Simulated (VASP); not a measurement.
# NaSr (Fd-3m) in VASP: single point with PBE

Aim: the single point of NaSr with PBE.

Everything below comes from runs of VASP 6.6.1. Logs are shortened: lines on timing, memory, paths and dates and some standing lists are left out, and cuts for length are marked.

## (1) The cell of the first run

The structure is cubic, space group Fd-3m (No. 227). The conventional cell has a = 9.086 Å, b = 9.086 Å, c = 9.086 Å, α = 90.00°, β = 90.00°, γ = 90.00°. Within 5.2 Å of Na (site symmetry -43m) lie 4 Na at 3.93 Å and 10 Sr at 3.93 to 4.54 Å. Within 5.2 Å of Sr (site symmetry -43m) lie 10 Na at 3.93 to 4.54 Å and 4 Sr at 3.93 Å.

## (2) Single point, PBE

Contents of INCAR:

```
SYSTEM = NaSr
  ALGO = Normal
  EDIFF = 1E-6
  ENCUT = 500
  GGA = PE
  GGA_COMPAT = .False.
  ISIF = 2
  ISMEAR = 0
  LASPH = .True.
  LCHARG = .False.
  LREAL = .False.
  LWAVE = .False.
  NBANDS = 25
  NELM = 120
  PREC = Accurate
  SIGMA = 0.1
```

Contents of KPOINTS:

```
k-points
0
Gamma
  4 4 4
  0 0 0
```

Contents of POSCAR:

```
NaSr
1.0
    0.0000000000      4.5430711948      4.5430711948
    4.5430711948      0.0000000000      4.5430711948
    4.5430711948      4.5430711948      0.0000000000
Na Sr
2 2
Direct
    0.5000000000      0.5000000000      0.5000000000
    0.7500000000      0.7500000000      0.7500000000
    0.0000000000      0.0000000000      0.0000000000
    0.2500000000      0.2500000000      0.2500000000
```

Potentials or basis: VASP PAW PBE potentials, release 64 (Na_pv, Sr_sv).

On the command line:

```console
$ cat potpaw_PBE.64/Na_pv/POTCAR potpaw_PBE.64/Sr_sv/POTCAR > POTCAR
$ mpirun -np 1 vasp_std > vasp.out
```

OUTCAR:

```text
SYSTEM = NaSr
   EDIFF = 1E-6
   ENCUT = 500
   GGA = PE
   ISIF = 2
   ISMEAR = 0
   LASPH = .True.
   LREAL = .False.
   NELM = 120
   PREC = Accurate

 ion  position               nearest neighbor table
   1  0.500  0.500  0.500-   4 3.93   4 3.93   4 3.93   4 3.93
   2  0.750  0.750  0.750-   3 3.93   3 3.93   3 3.93   3 3.93
   3  0.000  0.000  0.000-   2 3.93   4 3.93   2 3.93   2 3.93   2 3.93   4 3.93   4 3.93   4 3.93

   4  0.250  0.250  0.250-   1 3.93   3 3.93   3 3.93   3 3.93   3 3.93   1 3.93   1 3.93   1 3.93

  LATTYP: Found a face centered cubic cell.
 ALAT       =     9.0861423896

  Lattice vectors:

 A1 = (   0.0000000000,   4.5430711948,   4.5430711948)
 A2 = (   4.5430711948,   0.0000000000,   4.5430711948)
 A3 = (   4.5430711948,   4.5430711948,   0.0000000000)

Analysis of symmetry for initial positions (statically):
=====================================================================
 Subroutine PRICEL returns:
 Original cell was already a primitive cell.

 Routine SETGRP: Setting up the symmetry group for a
 face centered cubic supercell.

 Subroutine GETGRP returns: Found 48 space group operations
 (whereof 24 operations were pure point group operations)
 out of a pool of 48 trial point group operations.

The static configuration has the point symmetry T_d .
 The point group associated with its full space group is O_h .

Analysis of symmetry for dynamics (positions and initial velocities):
=====================================================================
 Subroutine PRICEL returns:
 Original cell was already a primitive cell.

 Routine SETGRP: Setting up the symmetry group for a
 face centered cubic supercell.

 Subroutine GETGRP returns: Found 48 space group operations
 (whereof 24 operations were pure point group operations)
 out of a pool of 48 trial point group operations.

The dynamic configuration has the point symmetry T_d .
 The point group associated with its full space group is O_h .

 Subroutine INISYM returns: Found 48 space group operations
 (whereof 24 operations are pure point group operations),
 and found     1 'primitive' translations

----------------------------------------------------------------------------------------

                                     Primitive cell

  volume of cell :     187.5334

[... 73 lines left out ...]
   ENCUT  =  500.0 eV  36.75 Ry    6.06 a.u.  11.71 11.71 11.71*2*pi/ulx,y,z
   NELM   =    120;   NELMIN=  2; NELMDL= -5     # of ELM steps
   EDIFF  = 0.1E-05   stopping-criterion for ELM
   LREAL  =      F    real-space projection
   EDIFFG = 0.1E-04   stopping-criterion for IOM
   NSW    =      0    number of steps for IOM
   IBRION =     -1    ionic relax: 0-MD 1-quasi-New 2-CG
   NFREE  =      0    steps in history (QN), initial steepest desc. (CG)
   ISIF   =      2    stress and relaxation
   ISYM   =      2    0-nonsym 1-usesym 2-fastsym
   POTIM  = 0.5000    time-step for ionic-motion
   TEBEG  =    0.0;   TEEND  =   0.0 temperature during run
   PSTRESS=    0.0 pullay stress
   NELECT =      34.0000    total number of electrons
   NUPDOWN=      -1.0000    fix difference up-down
   EMIN   =  10.00;   EMAX   =-10.00  energy-range for DOS
   EFERMI =   0.00;   METHOD = LEGACY
   ISMEAR =     0;   SIGMA  =   0.10  broadening in eV -4-tet -1-fermi 0-gaus
   EFERMI_NEDOS =   21; number of points for ismear=-14 and -15
   IALGO  =     38    algorithm
   IMIX   =      4    mixing-type and parameters
     AMIX     =   0.40;   BMIX     =  1.00
     AMIX_MAG =   1.60;   BMIX_MAG =  1.00
  volume/ion in A,a.u.               =      46.88       316.38
  Fermi-wavevector in a.u.,A,eV,Ry     =   0.926563  1.750950 11.680859  0.858519
  Thomas-Fermi vector in A             =   2.052539
   LORBIT       =      0    0 simple, 1 ext, 2 COOP (PROOUT), +10 PAW based schemes
   GGA     = PE    functional components
   LHFCALC =     F    Hartree Fock is set to
   AEXX    =    0.0000 exact exchange contribution
   IVDW    =     0    specifies the selected vdW correction
   LEPSILON=     F    determine dielectric tensor
   LRPA    =     F    only Hartree local field effects (RPA)
 non-spin polarized calculation
 Gauss-broadening in eV      SIGMA  =   0.10
  energy-cutoff  :      500.00
  volume of cell :      187.53
 maximum number of plane-waves:      4801
 NGX is ok and might be reduce to    48

 number of electron      33.9999986 magnetization

 Free energy of the ion-electron system (eV)
  ---------------------------------------------------
  ext. energy  EPLUGINS =         0.00000000
  ---------------------------------------------------
  free energy    TOTEN  =        -5.49297738 eV

  energy without entropy =       -5.47142462  energy(sigma->0) =       -5.48220100

 E-fermi :   1.0471     XC(G=0):  -6.9580

 val. band max:        0.8548391761   @ k =   0.2500   0.2500   0.0000
 cond. band min:       1.0548555000   @ k =   0.5000   0.2500   0.0000
 fundamental gap:      0.2000163239
 Fermi energy:         1.0471161154

 k-point     1 :       0.0000    0.0000    0.0000
  band No.  band energies     occupation
      1     -35.9280      2.00000
      2     -35.9010      2.00000
      3     -23.5242      2.00000
      4     -23.5242      2.00000
      5     -23.5242      2.00000
      6     -23.5184      2.00000
[... 213 lines left out ...]
     24       3.2688      0.00000
     25       4.2294      0.00000

------------------------ aborting loop because EDIFF is reached ----------------------------------------

  FORCE on cell =-STRESS in cart. coord.  units (eV):
  Direction    XX          YY          ZZ          XY          YZ          ZX
  --------------------------------------------------------------------------------------
  -------------------------------------------------------------------------------------
  Total        0.1981518      0.1981518      0.1981518      0.0000000      0.0000000      0.0000000
  in kB        1.6928950      1.6928950      1.6928950      0.0000000      0.0000000      0.0000000
  external PRESSURE =       1.6928950 kB  Pullay stress =       0.0000000 kB

 VOLUME and BASIS-vectors are now :
 -----------------------------------------------------------------------------
  energy-cutoff  :      500.00
  volume of cell :      187.53
      direct lattice vectors                 reciprocal lattice vectors
     0.000000000  4.543071195  4.543071195    -0.110057707  0.110057707  0.110057707
     4.543071195  0.000000000  4.543071195     0.110057707 -0.110057707  0.110057707
     4.543071195  4.543071195  0.000000000     0.110057707  0.110057707 -0.110057707

 POSITION                                       TOTAL-FORCE (eV/Angst)
 -----------------------------------------------------------------------------------
      4.54307      4.54307      4.54307         0.000000      0.000000      0.000000
      6.81461      6.81461      6.81461         0.000000     -0.000000     -0.000000
      0.00000      0.00000      0.00000        -0.000000     -0.000000     -0.000000
      2.27154      2.27154      2.27154         0.000000      0.000000      0.000000
 -----------------------------------------------------------------------------------
    total drift:                               -0.000000      0.000000      0.000000

  FREE ENERGIE OF THE ION-ELECTRON SYSTEM (eV)
  ---------------------------------------------------
  free  energy   TOTEN  =        -5.4929773769 eV

  energy  without entropy=       -5.4714246207  energy(sigma->0) =       -5.48220100
```

OSZICAR:

```text
N       E                     dE             d eps       ncg     rms          rms(c)
DAV:   1     0.268516122434E+03    0.26852E+03   -0.15816E+04   400   0.120E+03
DAV:   2     0.153850562353E+02   -0.25313E+03   -0.24761E+03   436   0.324E+02
DAV:   3    -0.415574412985E+01   -0.19541E+02   -0.18832E+02   655   0.883E+01
DAV:   4    -0.543788903454E+01   -0.12821E+01   -0.12717E+01   592   0.166E+01
DAV:   5    -0.549439518242E+01   -0.56506E-01   -0.56467E-01   672   0.260E+00    0.148E+01
DAV:   6    -0.549408529731E+01    0.30989E-03   -0.21370E-02   560   0.103E+00    0.841E+00
DAV:   7    -0.549261249323E+01    0.14728E-02   -0.27174E-02   608   0.118E+00    0.384E-01
DAV:   8    -0.549288673804E+01   -0.27424E-03   -0.53936E-03   680   0.262E-01    0.141E-01
DAV:   9    -0.549293037049E+01   -0.43632E-04   -0.17224E-04   560   0.580E-02    0.826E-02
DAV:  10    -0.549298236806E+01   -0.51998E-04   -0.93650E-05   632   0.728E-02    0.512E-02
DAV:  11    -0.549297899576E+01    0.33723E-05   -0.61282E-06   552   0.174E-02    0.144E-02
DAV:  12    -0.549297708085E+01    0.19149E-05   -0.19122E-06   400   0.852E-03    0.118E-02
DAV:  13    -0.549297737694E+01   -0.29610E-06   -0.24208E-07   296   0.334E-03
   1 F= -.54929774E+01 E0= -.54822010E+01  d E =-.215528E-01
```

Run time: 73 s. Hardware: 1 thread of Intel Xeon 8481C, shared host; peak memory 0.32 GiB.

Results:

```yaml
Free_energy: -5.4930 eV
Pressure: 0.2 GPa
Band_gap_on_the_k_mesh: zero (bands 17 and 18 overlap by 1.77 eV)
```

The gap in the log of VASP goes by the Fermi energy; the results here count the filled bands.